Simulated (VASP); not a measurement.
# BN in VASP: a series of runs

Runs on BN. Level: PBE+D3(BJ). Tasks: phonons.

Program: VASP 6.6.1. These are calculated values, not measurements. Logs are shortened: lines on timing, memory, paths and dates and some standing lists are left out, and cuts for length are marked.

### Step 1. The cell of the first run

Symmetry: R3m, No. 160, trigonal system. Conventional cell: a = 2.488 Å, b = 2.488 Å, c = 8.597 Å, α = 90.00°, β = 90.00°, γ = 120.00°. Within 1.9 Å of B (site symmetry 3m) lie 3 N at 1.44 Å. N (site symmetry 3m) has 3 B at 1.44 Å within 1.9 Å.

### Step 2. Phonons, PBE+D3(BJ)

INCAR

```
SYSTEM = BN
PREC = Accurate
ENCUT = 520
EDIFF = 1E-8
ISMEAR = 0
SIGMA = 0.01
LREAL = .FALSE.
LASPH = .TRUE.
NELM = 100
ALGO = Normal
ISIF = 2
LWAVE = .FALSE.
LCHARG = .FALSE.
GGA = PE
IVDW = 12
IBRION = 6
NFREE = 2
POTIM = 0.015
NSW = 1
```

KPOINTS

```
regular mesh
0
G
  12 12 12
  0 0 0
```

POSCAR

```
BN
1.0
    2.4768431751      0.0022710784     -0.2354566036
   -1.2292031619      2.1503078876      0.2354414136
   -0.9705588511     -0.8752981497      2.9269248094
B N
1 1
Direct
    0.9923399372      0.9920747669     -0.0041992959
    0.6558090628      0.3238092331      0.9910042959
```

Potentials or basis: VASP PAW PBE potentials, release 64 (B, N).

Run with:

```sh
$ cat potpaw_PBE.64/B/POTCAR potpaw_PBE.64/N/POTCAR > POTCAR
$ mpirun -np 1 vasp_std > vasp.out
```

OUTCAR:

```text
SYSTEM = BN
   PREC = Accurate
   ENCUT = 520
   EDIFF = 1E-8
   ISMEAR = 0
   LREAL = .FALSE.
   LASPH = .TRUE.
   NELM = 100
   ISIF = 2
   GGA = PE
   IVDW = 12
   IBRION = 6
   NFREE = 2
   POTIM = 0.015
   NSW = 1
 IVDW          = 12

 ion  position               nearest neighbor table
   1  0.992  0.992  0.996-   2 1.44   2 1.44   2 1.44
   2  0.656  0.324  0.991-   1 1.44   1 1.44   1 1.44

  LATTYP: Found a trigonal (rhomboedric) cell.
 ALAT       =     3.2054672318
 COS(alpha) =     0.6987742261

  Lattice vectors:

 A1 = (   0.2770811621,   1.2772808163,   2.9269096194)
 A2 = (  -0.9705588511,  -0.8752981497,   2.9269248094)
 A3 = (   1.5062843240,  -0.8730270713,   2.6914682058)

Analysis of symmetry for initial positions (statically):
=====================================================================
 Subroutine PRICEL returns:
 Original cell was already a primitive cell.

 Routine SETGRP: Setting up the symmetry group for a
 trigonal (rhombohedral) supercell.

 Subroutine GETGRP returns: Found  6 space group operations
 (whereof  1 operations were pure point group operations)
 out of a pool of 12 trial point group operations.

The static configuration has the point symmetry C_1 .
 The point group associated with its full space group is C_3v.

Analysis of symmetry for dynamics (positions and initial velocities):
=====================================================================
 Subroutine PRICEL returns:
 Original cell was already a primitive cell.

 Routine SETGRP: Setting up the symmetry group for a
 trigonal (rhombohedral) supercell.

 Subroutine GETGRP returns: Found  6 space group operations
 (whereof  1 operations were pure point group operations)
 out of a pool of 12 trial point group operations.

The dynamic configuration has the point symmetry C_1 .
 The point group associated with its full space group is C_3v.

 Subroutine INISYM returns: Found  6 space group operations
 (whereof  1 operations are pure point group operations),
 and found     1 'primitive' translations

----------------------------------------------------------------------------------------

                                     Primitive cell

  volume of cell :      15.3621
[... 129 lines left out ...]

 number of electron       8.0000001 magnetization

 Free energy of the ion-electron system (eV)
  ---------------------------------------------------
  ext. energy  EPLUGINS =         0.00000000
  ---------------------------------------------------
  free energy    TOTEN  =       -17.46305426 eV

  energy without entropy =      -17.46305426  energy(sigma->0) =      -17.46305426

------------------------ aborting loop because EDIFF is reached ----------------------------------------

 Edisp (eV)   -0.33992

 E8    (eV) :    -0.1010
[... 151 lines left out ...]
--------------------------------------- Ionic step        5  -------------------------------------------

 number of electron       8.0000000 magnetization

 Free energy of the ion-electron system (eV)
  ---------------------------------------------------
  ext. energy  EPLUGINS =         0.00000000
  ---------------------------------------------------
  free energy    TOTEN  =       -17.45818446 eV

  energy without entropy =      -17.45818446  energy(sigma->0) =      -17.45818446

 E-fermi :   3.9167     XC(G=0): -11.0988

 val. band max:        3.7910495632   @ k =   0.3333  -0.7500  -0.4167
 cond. band min:       7.4896382392   @ k =   0.5000   0.0000  -0.0000
 fundamental gap:      3.6985886760
 Fermi energy:         3.9167468476

 k-point     1 :       0.0000    0.0000    0.0000
  band No.  band energies     occupation
      1     -14.5346      2.00000
      2       0.5665      2.00000
      3       2.2326      2.00000
      4       2.5843      2.00000
      5      10.1431      0.00000
      6      15.2763      0.00000
      7      15.7533      0.00000
      8      17.1270      0.00000
[... 243 lines left out ...]
 k-point    24 :       0.2500    0.2500    0.0000
  band No.  band energies     occupation
      1     -11.1252      2.00000
      2      -4.0612      2.00000
      3      -2.1987      2.00000
      4       2.5005      2.00000
      5       9.2456      0.00000
      6      16.3949      0.00000
      7      18.1849      0.00000
      8      19.8722      0.00000

 [... further k-points ...]

------------------------ aborting loop because EDIFF is reached ----------------------------------------

 Edisp (eV)   -0.33993

 E8    (eV) :    -0.1010
[... 25 lines left out ...]
  FREE ENERGIE OF THE ION-ELECTRON SYSTEM (eV)
  ---------------------------------------------------
  free  energy   TOTEN  =       -17.7981101906 eV

  energy  without entropy=      -17.7981101906  energy(sigma->0) =      -17.79811019

 INTERNAL STRAIN TENSORS FROM DISPLACED ATOMS
 ============================================

 INTERNAL STRAIN TENSOR FOR ION    1 for displacements in x,y,z  (eV/Angst):
          X           Y           Z          XY          YZ          ZX
  --------------------------------------------------------------------------------
  x     0.14582    -0.00582    -0.25675    13.91665    -1.31602     0.41719
  y    13.88228   -13.96344     0.14883    -0.06514    -1.09037    -1.31602
  z     1.04081    -0.46678    -1.80158    -1.31602     0.18320    -0.31606

 INTERNAL STRAIN TENSOR FOR ION    2 for displacements in x,y,z  (eV/Angst):
          X           Y           Z          XY          YZ          ZX
  --------------------------------------------------------------------------------
  x    -0.15029     0.00171     0.25584   -13.90712     1.31494    -0.41909
  y   -13.87052    13.95666    -0.14830     0.06487     1.08724     1.31494
  z    -1.08310     0.42326     1.78763     1.31494    -0.18490     0.31900

 Eigenvectors and eigenvalues of the dynamical matrix
 ----------------------------------------------------

   1 f  =   41.761514 THz   262.395333 2PiTHz 1393.014171 cm-1   172.711667 meV
             X         Y         Z           dx          dy          dz
      0.271926  1.263897  2.914556    -0.376698   -0.649914    0.000005
      0.264481 -0.169645  2.822419     0.331010    0.571089   -0.000005
[... 21 lines left out ...]
   6 f/i=    0.003327 THz     0.020905 2PiTHz    0.110979 cm-1     0.013760 meV
             X         Y         Z           dx          dy          dz
      0.271926  1.263897  2.914556     0.062421   -0.036175    0.656253
      0.264481 -0.169645  2.822419     0.071013   -0.041154    0.746586

 ELASTIC MODULI CONTR FROM IONIC RELAXATION (kBar)
 Direction    XX          YY          ZZ          XY          YZ          ZX
 --------------------------------------------------------------------------------
 XX        -464.7455    464.5320      3.6690      0.5490     35.9382     44.8363
 YY         464.5320   -468.1016      7.1687     -3.4767    -36.4988    -43.8690
 ZZ           3.6690      7.1687    -31.1281      3.0530      1.8815     -3.2466
 XY           0.5490     -3.4767      3.0530   -467.8380     44.2459    -15.1259
 YZ          35.9382    -36.4988      1.8815     44.2459     -7.1655     -1.8040
 ZX          44.8363    -43.8690     -3.2466    -15.1259     -1.8040     -5.0991
 --------------------------------------------------------------------------------
```

Run time: 4.3 min. Hardware: 1 thread of Intel Xeon Platinum 8259CL at 2.50GHz (Skylake/Cascade Lake), shared host; peak memory 0.3 GiB.

What came out:

```yaml
Highest_phonon_frequency_at_Γ_LO-TO_splitting_left_out: 1393 cm⁻¹
Dispersion_energy_per_atom: -0.170 eV
```

Phonon frequencies in cm⁻¹ (negative: imaginary):
| q point | frequencies |
| --- | --- |
| (0.000, 0.000, 0.000) | 0 0 0 702 1393 1393 |

Caveat: the cell stands under pressure or tension, which shifts response properties.

### Step 3. Phonons, PBE+D3(BJ)

This run uses another cell than the first one, of 8.49 Å³/atom.

INCAR

```
PREC = Accurate
ENCUT = 520
EDIFF = 1E-8
ISMEAR = 0
SIGMA = 0.01
LREAL = False
LASPH = True
NELM = 100
ALGO = Normal
ISIF = 2
LWAVE = False
LCHARG = False
GGA = PE
IVDW = 12
IBRION = 6
NFREE = 2
POTIM = 0.015
NSW = 1
```

KPOINTS

```
Automatic mesh
0
Gamma
  12 12 12
```

POSCAR

```
BN
1.0
    2.4902264169      0.0022634038     -0.2362181539
   -1.2358622829      2.1619168260      0.2362028821
   -0.9516255296     -0.8940193700      3.1918332104
B N
1 1
Direct
    0.9912911389      0.9915497733     -0.0057730878
    0.6568578611      0.3243342267      0.9925780878
```

Potentials or basis: VASP PAW PBE potentials, release 64 (B, N).

Run with:

```sh
$ cat potpaw_PBE.64/B/POTCAR potpaw_PBE.64/N/POTCAR > POTCAR
$ mpirun -np 1 vasp_std > vasp.out
```

OUTCAR:

```text
PREC = Accurate
   ENCUT = 520
   EDIFF = 1E-8
   ISMEAR = 0
   LREAL = False
   LASPH = True
   NELM = 100
   ISIF = 2
   GGA = PE
   IVDW = 12
   IBRION = 6
   NFREE = 2
   POTIM = 0.015
   NSW = 1
 IVDW          = 12

 ion  position               nearest neighbor table
   1  0.991  0.992  0.994-   2 1.44   2 1.44   2 1.44
   2  0.657  0.324  0.993-   1 1.44   1 1.44   1 1.44
[... 835 lines left out ...]
  x     0.16574    -0.01647    -0.19336    12.68074    -1.20214     0.61795
  y    12.66857   -12.75510     0.11209    -0.03747    -0.75917    -1.20212
  z     0.82911    -0.54232    -0.74833    -1.19716     0.12384    -0.21364

 INTERNAL STRAIN TENSOR FOR ION    2 for displacements in x,y,z  (eV/Angst):
          X           Y           Z          XY          YZ          ZX
  --------------------------------------------------------------------------------
  x    -0.17199     0.01333     0.19176   -12.67198     1.20058    -0.61980
  y   -12.65894    12.75092    -0.11116     0.03583     0.75554     1.20056
  z    -0.83274     0.54110     0.75127     1.19926    -0.12405     0.21401

 Eigenvectors and eigenvalues of the dynamical matrix
 ----------------------------------------------------

   1 f  =   40.886523 THz   256.897599 2PiTHz 1363.827596 cm-1   169.092995 meV
             X         Y         Z           dx          dy          dz
      0.296989  1.257034  3.173452    -0.376688   -0.649907    0.000005
      0.290330 -0.184714  3.089591     0.331013    0.571102   -0.000004
[... 21 lines left out ...]
   6 f/i=    0.001489 THz     0.009358 2PiTHz    0.049679 cm-1     0.006159 meV
             X         Y         Z           dx          dy          dz
      0.296989  1.257034  3.173452     0.119868   -0.069471    0.645430
      0.290330 -0.184714  3.089591     0.136424   -0.079067    0.734413

 ELASTIC MODULI CONTR FROM IONIC RELAXATION (kBar)
 Direction    XX          YY          ZZ          XY          YZ          ZX
 --------------------------------------------------------------------------------
 XX        -364.5830    366.2865     -1.0847     -1.5395     21.8826     34.6583
 YY         366.2865   -368.7671      2.9593     -2.1114    -21.7844    -34.8278
 ZZ          -1.0847      2.9593     -4.6298      3.5286      0.0944     -0.1628
 XY          -1.5395     -2.1114      3.5286   -366.8161     34.7264    -18.4261
 YZ          21.8826    -21.7844      0.0944     34.7264     -4.6122     -0.2915
 ZX          34.6583    -34.8278     -0.1628    -18.4261     -0.2915     -4.2782
 --------------------------------------------------------------------------------
```

Run time: 13 min. Hardware: 1 thread of Intel Xeon Platinum 8259CL at 2.50GHz (Skylake/Cascade Lake), shared host; peak memory 0.41 GiB.

What came out:

- Highest phonon frequency at Γ, LO-TO splitting left out: 1364 cm⁻¹
- Dispersion energy per atom: -0.152 eV

Phonon frequencies in cm⁻¹ (negative: imaginary):
```tsv
q point	frequencies
(0.000, 0.000, 0.000)	0 0 0 737 1364 1364
```

Caveat: the cell stands under pressure or tension, which shifts response properties.
